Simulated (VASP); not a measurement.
# Cr3N (Pm-3n) in VASP: notebook

Cr3N is run at these levels: PBE; tasks: single point, relaxation of cell and atoms.

Everything below comes from runs of VASP 6.6.1. Logs are shortened: lines on timing, memory, paths and dates and some standing lists are left out, and cuts for length are marked.

**1. The cell of the first run**

Symmetry: Pm-3n, No. 223, cubic system. The conventional cell has a = 4.282 Å, b = 4.282 Å, c = 4.282 Å, α = 90.00°, β = 90.00°, γ = 90.00°. Within 2.8 Å of Cr (site symmetry -4m2) lie 10 Cr at 2.14 to 2.62 Å and 4 N at 2.39 Å. N (site symmetry m-3) has 12 Cr at 2.39 Å within 3.2 Å.

The cell was built from a structure type or drawn by symmetry, and may not be a known phase.

**2. Single point, PBE**

INCAR reads:

```
PREC     = Accurate       # precision mode
ENCUT    = 520            # plane-wave cutoff, eV
EDIFF    = 1E-6           # SCF threshold, eV
ISMEAR   = 0              # smearing method
SIGMA    = 0.1            # smearing width, eV
LREAL    = F              # projectors in reciprocal space
LASPH    = T              # aspherical terms in the spheres
NELM     = 60             # most SCF steps
ALGO     = Normal         # electronic algorithm
ISIF     = 2              # what is computed and relaxed
LWAVE    = F              # write WAVECAR
LCHARG   = T              # write CHGCAR
GGA      = PE             # functional
LELF     = T              # ELF
LVHAR    = T            
NBANDS   = 51             # bands
```

KPOINTS reads:

```
regular mesh
0
Gamma
  10 10 10
```

POSCAR reads:

```
Cr3N
1.0
    4.2817432127      0.0000000000      0.0000000000
    0.0000000000      4.2817432127      0.0000000000
    0.0000000000      0.0000000000      4.2817432127
Cr N
6 2
Direct
    0.2500000000      0.0000000000      0.5000000000
    0.5000000000      0.7500000000      0.0000000000
    0.7500000000      0.0000000000      0.5000000000
    0.5000000000      0.2500000000      0.0000000000
    0.0000000000      0.5000000000      0.7500000000
    0.0000000000      0.5000000000      0.2500000000
    0.0000000000      0.0000000000      0.0000000000
    0.5000000000      0.5000000000      0.5000000000
```

Potentials or basis: VASP PAW PBE potentials, release 64 (Cr_pv, N).

Command:

```
> cat potpaw_PBE.64/Cr_pv/POTCAR potpaw_PBE.64/N/POTCAR > POTCAR
> mpirun -np 1 vasp_std > vasp.out
```

OUTCAR:

```text
PREC = Accurate
   ENCUT = 520
   EDIFF = 1E-6
   ISMEAR = 0
   LREAL = F
   LASPH = T
   NELM = 60
   ISIF = 2
   GGA = PE

 ion  position               nearest neighbor table
   1  0.250  0.000  0.500-   3 2.14   3 2.14   8 2.39   7 2.39   8 2.39   7 2.39   4 2.62   2 2.62
                             4 2.62   5 2.62   5 2.62   6 2.62   6 2.62   2 2.62
   2  0.500  0.750  0.000-   4 2.14   4 2.14   8 2.39   8 2.39   7 2.39   7 2.39   1 2.62   1 2.62
                             3 2.62   5 2.62   6 2.62   5 2.62   6 2.62   3 2.62
   3  0.750  0.000  0.500-   1 2.14   1 2.14   8 2.39   7 2.39   8 2.39   7 2.39   4 2.62   2 2.62
                             4 2.62   5 2.62   5 2.62   6 2.62   6 2.62   2 2.62
   4  0.500  0.250  0.000-   2 2.14   2 2.14   8 2.39   8 2.39   7 2.39   7 2.39   3 2.62   1 2.62
                             3 2.62   5 2.62   6 2.62   5 2.62   6 2.62   1 2.62
   5  0.000  0.500  0.750-   6 2.14   6 2.14   8 2.39   7 2.39   7 2.39   8 2.39   3 2.62   4 2.62
                             1 2.62   3 2.62   1 2.62   2 2.62   4 2.62   2 2.62
   6  0.000  0.500  0.250-   5 2.14   5 2.14   8 2.39   7 2.39   7 2.39   8 2.39   3 2.62   4 2.62
                             1 2.62   3 2.62   1 2.62   2 2.62   4 2.62   2 2.62
   7  0.000  0.000  0.000-   1 2.39   2 2.39   3 2.39   4 2.39   5 2.39   6 2.39   1 2.39   3 2.39
                             5 2.39   6 2.39   2 2.39   4 2.39
   8  0.500  0.500  0.500-   1 2.39   2 2.39   3 2.39   4 2.39   5 2.39   6 2.39   2 2.39   4 2.39
                             1 2.39   3 2.39   5 2.39   6 2.39

  LATTYP: Found a simple cubic cell.
 ALAT       =     4.2817432127

  Lattice vectors:

 A1 = (   4.2817432127,   0.0000000000,   0.0000000000)
 A2 = (   0.0000000000,   4.2817432127,   0.0000000000)
 A3 = (   0.0000000000,   0.0000000000,   4.2817432127)

Analysis of symmetry for initial positions (statically):
=====================================================================
 Subroutine PRICEL returns:
 Original cell was already a primitive cell.

 Routine SETGRP: Setting up the symmetry group for a
 simple cubic supercell.

 Subroutine GETGRP returns: Found 48 space group operations
 (whereof 24 operations were pure point group operations)
 out of a pool of 48 trial point group operations.

The static configuration has the point symmetry T_h .
 The point group associated with its full space group is O_h .

Analysis of symmetry for dynamics (positions and initial velocities):
=====================================================================
 Subroutine PRICEL returns:
 Original cell was already a primitive cell.

 Routine SETGRP: Setting up the symmetry group for a
 simple cubic supercell.

 Subroutine GETGRP returns: Found 48 space group operations
 (whereof 24 operations were pure point group operations)
 out of a pool of 48 trial point group operations.

The dynamic configuration has the point symmetry T_h .
 The point group associated with its full space group is O_h .

 Subroutine INISYM returns: Found 48 space group operations
 (whereof 24 operations are pure point group operations),
 and found     1 'primitive' translations

----------------------------------------------------------------------------------------

                                     Primitive cell

  volume of cell :      78.4986

  direct lattice vectors                    reciprocal lattice vectors
     4.281743213  0.000000000  0.000000000     0.233549737  0.000000000  0.000000000
     0.000000000  4.281743213  0.000000000     0.000000000  0.233549737  0.000000000
     0.000000000  0.000000000  4.281743213     0.000000000  0.000000000  0.233549737

  length of vectors
     4.281743213  4.281743213  4.281743213     0.233549737  0.233549737  0.233549737

  position of ions in fractional coordinates (direct lattice)
     0.250000000  0.000000000  0.500000000
     0.500000000  0.750000000  0.000000000
     0.750000000  0.000000000  0.500000000
     0.500000000  0.250000000  0.000000000
     0.000000000  0.500000000  0.750000000
     0.000000000  0.500000000  0.250000000
     0.000000000  0.000000000  0.000000000
     0.500000000  0.500000000  0.500000000

  ion indices of the primitive-cell ions
   primitive index   ion index
                 1           1
                 2           2
                 3           3
                 4           4
                 5           5
                 6           6
                 7           7
                 8           8

----------------------------------------------------------------------------------------

 KPOINTS: regular mesh

Automatic generation of k-mesh.
 Grid dimensions read from file:
 generate k-points for:   10   10   10

 Generating k-lattice:

  Cartesian coordinates                     Fractional coordinates (reciprocal lattice)
     0.023354974  0.000000000  0.000000000     0.100000000  0.000000000  0.000000000
     0.000000000  0.023354974  0.000000000     0.000000000  0.100000000  0.000000000
     0.000000000  0.000000000  0.023354974     0.000000000  0.000000000  0.100000000

  Length of vectors
     0.023354974  0.023354974  0.023354974

  Shift w.r.t. Gamma in fractional coordinates (k-lattice)
     0.000000000  0.000000000  0.000000000

 Subroutine IBZKPT returns following result:
 ===========================================

 Found     56 irreducible k-points:

 Following reciprocal coordinates:
            Coordinates               Weight
  0.000000  0.000000  0.000000      1.000000
  0.100000  0.000000  0.000000      6.000000
  0.200000  0.000000  0.000000      6.000000
  0.300000  0.000000  0.000000      6.000000
  0.400000  0.000000  0.000000      6.000000
  0.500000  0.000000  0.000000      3.000000
[... 16 lines left out ...]
  0.200000  0.100000  0.100000     24.000000
  0.300000  0.100000  0.100000     24.000000
 [... further k-points ...]
   k-points           NKPTS =     56   k-points in BZ     NKDIM =     56   number of bands    NBANDS=     51
   number of dos      NEDOS =    301   number of ions     NIONS =      8
   total plane-waves  NPLWV =  32768
   dimension x,y,z NGX =    32 NGY =   32 NGZ =   32
   dimension x,y,z NGXF=    64 NGYF=   64 NGZF=   64
   ions per type =               6   2
   NGX,Y,Z   is equivalent  to a cutoff of  12.42, 12.42, 12.42 a.u.
   NGXF,Y,Z  is equivalent  to a cutoff of  24.85, 24.85, 24.85 a.u.
 SYSTEM =  unknown system
   PREC   = accura    normal or accurate (medium, high low for compatibility)
   ISTART =      0    job   : 0-new  1-cont  2-samecut
   ICHARG =      2    charge: 1-file 2-atom 10-const
   ISPIN  =      1    spin polarized calculation?
   LNONCOLLINEAR =      F non collinear calculations
   LSORBIT =      F    spin-orbit coupling
   LASPH  =      T    aspherical Exc in radial PAW
   ENCUT  =  520.0 eV  38.22 Ry    6.18 a.u.   7.96  7.96  7.96*2*pi/ulx,y,z
   NELM   =     60;   NELMIN=  2; NELMDL= -5     # of ELM steps
   EDIFF  = 0.1E-05   stopping-criterion for ELM
   LREAL  =      F    real-space projection
   EDIFFG = 0.1E-04   stopping-criterion for IOM
   NSW    =      0    number of steps for IOM
   IBRION =     -1    ionic relax: 0-MD 1-quasi-New 2-CG
   NFREE  =      0    steps in history (QN), initial steepest desc. (CG)
   ISIF   =      2    stress and relaxation
   ISYM   =      2    0-nonsym 1-usesym 2-fastsym
   POTIM  = 0.5000    time-step for ionic-motion
   TEBEG  =    0.0;   TEEND  =   0.0 temperature during run
   PSTRESS=    0.0 pullay stress
   NELECT =      82.0000    total number of electrons
   NUPDOWN=      -1.0000    fix difference up-down
   EMIN   =  10.00;   EMAX   =-10.00  energy-range for DOS
   EFERMI =   0.00;   METHOD = LEGACY
   ISMEAR =     0;   SIGMA  =   0.10  broadening in eV -4-tet -1-fermi 0-gaus
   EFERMI_NEDOS =   21; number of points for ismear=-14 and -15
   IALGO  =     38    algorithm
   IMIX   =      4    mixing-type and parameters
     AMIX     =   0.40;   BMIX     =  1.00
     AMIX_MAG =   1.60;   BMIX_MAG =  1.00
  volume/ion in A,a.u.               =       9.81        66.22
  Fermi-wavevector in a.u.,A,eV,Ry     =   1.661086  3.138998 37.541294  2.759207
  Thomas-Fermi vector in A             =   2.748210
   LORBIT       =      0    0 simple, 1 ext, 2 COOP (PROOUT), +10 PAW based schemes
   GGA     = PE    functional components
   LHFCALC =     F    Hartree Fock is set to
   AEXX    =    0.0000 exact exchange contribution
   IVDW    =     0    specifies the selected vdW correction
   LEPSILON=     F    determine dielectric tensor
   LRPA    =     F    only Hartree local field effects (RPA)
 non-spin polarized calculation
 Gauss-broadening in eV      SIGMA  =   0.10
  energy-cutoff  :      520.00
  volume of cell :       78.50
 maximum number of plane-waves:      2176
 NGX is ok and might be reduce to    32
   NGX = 15   NGY = 15   NGZ = 15

 number of electron      82.0000015 magnetization

 Free energy of the ion-electron system (eV)
  ---------------------------------------------------
  ext. energy  EPLUGINS =         0.00000000
  ---------------------------------------------------
  free energy    TOTEN  =       -68.58634144 eV

  energy without entropy =      -68.54599304  energy(sigma->0) =      -68.56616724

 E-fermi :  11.7660     XC(G=0): -13.8026

 val. band max:       11.7569569370   @ k =   0.3000   0.3000   0.2000
 cond. band min:      11.7709840155   @ k =   0.4000   0.2000   0.1000
 fundamental gap:      0.0140270784
 Fermi energy:        11.7660142477

 k-point     1 :       0.0000    0.0000    0.0000
  band No.  band energies     occupation
      1     -32.7363      2.00000
      2     -32.7363      2.00000
      3     -32.5429      2.00000
      4     -31.9372      2.00000
      5     -31.9372      2.00000
      6     -31.9372      2.00000
[... 43 lines left out ...]
     50      13.6383      0.00000
     51      13.6449      0.00000

 k-point     2 :       0.1000    0.0000    0.0000
  band No.  band energies     occupation
      1     -32.7346      2.00000
      2     -32.7099      2.00000
      3     -32.5288      2.00000
      4     -31.9357      2.00000
      5     -31.9357      2.00000
      6     -31.9234      2.00000
[... 43 lines left out ...]
     50      13.5843      0.00000
     51      13.6693      0.00000

 k-point     3 :       0.2000    0.0000    0.0000
  band No.  band energies     occupation
      1     -32.7295      2.00000
      2     -32.6710      2.00000
      3     -32.4484      2.00000
      4     -31.9321      2.00000
      5     -31.9321      2.00000
      6     -31.8849      2.00000
[... 43 lines left out ...]
     50      13.4393      0.00000
     51      13.7106      0.00000
[... 1027 lines left out ...]
 k-point    23 :       0.2000    0.1000    0.1000
  band No.  band energies     occupation
      1     -32.6843      2.00000
      2     -32.6337      2.00000
      3     -32.4472      2.00000
      4     -31.9165      2.00000
      5     -31.9146      2.00000
      6     -31.8825      2.00000
[... 43 lines left out ...]
     50      13.5038      0.00000
     51      13.5633      0.00000

 k-point    24 :       0.3000    0.1000    0.1000
  band No.  band energies     occupation
      1     -32.6759      2.00000
      2     -32.6228      2.00000
      3     -32.2678      2.00000
      4     -31.9098      2.00000
      5     -31.9096      2.00000
      6     -31.8271      2.00000
[... 43 lines left out ...]
     50      13.4038      0.00000
     51      13.4800      0.00000

 [... further k-points ...]

------------------------ aborting loop because EDIFF is reached ----------------------------------------

  FORCE on cell =-STRESS in cart. coord.  units (eV):
  Direction    XX          YY          ZZ          XY          YZ          ZX
  --------------------------------------------------------------------------------------
  -------------------------------------------------------------------------------------
  Total        0.0397774      0.0397774      0.0397774      0.0000000      0.0000000     -0.0000000
  in kB        0.8118667      0.8118667      0.8118667      0.0000000      0.0000000     -0.0000000
  external PRESSURE =       0.8118667 kB  Pullay stress =       0.0000000 kB

 VOLUME and BASIS-vectors are now :
 -----------------------------------------------------------------------------
  energy-cutoff  :      520.00
  volume of cell :       78.50
      direct lattice vectors                 reciprocal lattice vectors
     4.281743213  0.000000000  0.000000000     0.233549737  0.000000000  0.000000000
     0.000000000  4.281743213  0.000000000     0.000000000  0.233549737  0.000000000
     0.000000000  0.000000000  4.281743213     0.000000000  0.000000000  0.233549737

 POSITION                                       TOTAL-FORCE (eV/Angst)
 -----------------------------------------------------------------------------------
      1.07044      0.00000      2.14087        -0.000000     -0.000000      0.000000
      2.14087      3.21131      0.00000        -0.000000      0.000000     -0.000000
      3.21131      0.00000      2.14087         0.000000      0.000000     -0.000000
      2.14087      1.07044      0.00000         0.000000     -0.000000      0.000000
      0.00000      2.14087      3.21131         0.000000     -0.000000      0.000000
      0.00000      2.14087      1.07044         0.000000      0.000000     -0.000000
      0.00000      0.00000      0.00000        -0.000000      0.000000      0.000000
      2.14087      2.14087      2.14087        -0.000000      0.000000      0.000000
 -----------------------------------------------------------------------------------
    total drift:                                0.000000     -0.000000      0.000000

  FREE ENERGIE OF THE ION-ELECTRON SYSTEM (eV)
  ---------------------------------------------------
  free  energy   TOTEN  =       -68.5863414413 eV

  energy  without entropy=      -68.5459930407  energy(sigma->0) =      -68.56616724
```

Wall time 4.4 min (1 thread of Intel Xeon 8259CL, shared host); peak memory 0.29 GiB.

Results:

- Free energy: -68.5863 eV
- Pressure: 0.1 GPa
- Band gap on the k mesh: zero (bands 41 and 42 overlap by 1.93 eV)

Levels at points of the mesh, in eV from the Fermi level:
| k point | band 39 | band 40 | band 41 | band 42 | band 43 | band 44 |
| --- | --- | --- | --- | --- | --- | --- |
| (0.00, 0.00, 0.00) | -1.46 | 0.41 | 0.74 | 0.74 | 0.74 | 1.34 |
| (0.50, 0.00, 0.00) | -0.21 | -0.21 | 0.44 | 0.44 | 0.69 | 0.69 |
| (0.50, 0.50, 0.00) | -0.73 | -0.73 | -0.72 | -0.55 | -0.39 | -0.14 |
| (0.50, 0.50, 0.50) | -1.19 | -1.19 | -1.19 | -1.19 | 0.52 | 0.52 |

Caveat: the run has no spin polarisation. With open d or f shells a metallic result of PBE can be an artefact of self-interaction; +U or a hybrid may open a gap.

(Continued in part 2 of 3.)
